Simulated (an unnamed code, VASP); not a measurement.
CaF2 in VASP and in the unnamed code

```xyz
3
Lattice="3.5285 0.0000 0.0000 0.0000 3.5285 0.0000 0.0000 0.0000 3.4136" Properties=species:S:1:pos:R:3 pbc="T T T"
Ca    0.0000    0.0000    1.7068
F     0.0000    1.7642    0.0000
F     1.7642    0.0000    0.0000
```

Alike in both runs: task single point; functional PBEsol; k mesh 8 × 8 × 8; occupations gaussian, width 0.05 eV; no spin polarisation.

|  | VASP | unnamed code |
| --- | --- | --- |
| version | VASP 6.6.1 | unnamed code |
| potentials or method | VASP PAW PBE potentials, release 64 (Ca_sv, F), cutoff 600 eV | scalar-relativistic, plane waves, PAW |
| valence electrons in the cell | 24 | 24 |

The unnamed code gave:

```
gap on the k mesh at the Fermi level (eV)                     : 3.60
least direct gap on the mesh (eV)                             : 4.15
pressure (GPa)                                                : -4.5
traceless stress, the component that is largest in VASP (GPa) : -24.60
```

**Question.** Estimate VASP's values.

**Answer.** gap on the k mesh at the Fermi level (eV): 3.58; least direct gap on the mesh (eV): 4.14; pressure (GPa): -4.4; traceless stress, the component that is largest in VASP (GPa): -24.46.

VASP's potentials were made for PBE, not for PBEsol.

How long it took:

|  | VASP | unnamed code |
| --- | --- | --- |
| wall time | not given | 2.9 s |
| run on | 1 core | 1 thread |
| processor | AMD EPYC 9R45 (Zen 5) | not recorded |
| launch command | `mpirun -np 1 vasp_std > vasp.out` | `dft run input.yaml --threads 1 --pin off --max-ram 1228MiB --backend cpu --events-out ev --progress --plain --runs-dir out` |

Each run was timed once on a host shared with other jobs, which can slow it. A time includes anything else that the run computed. The unnamed code was a development build.
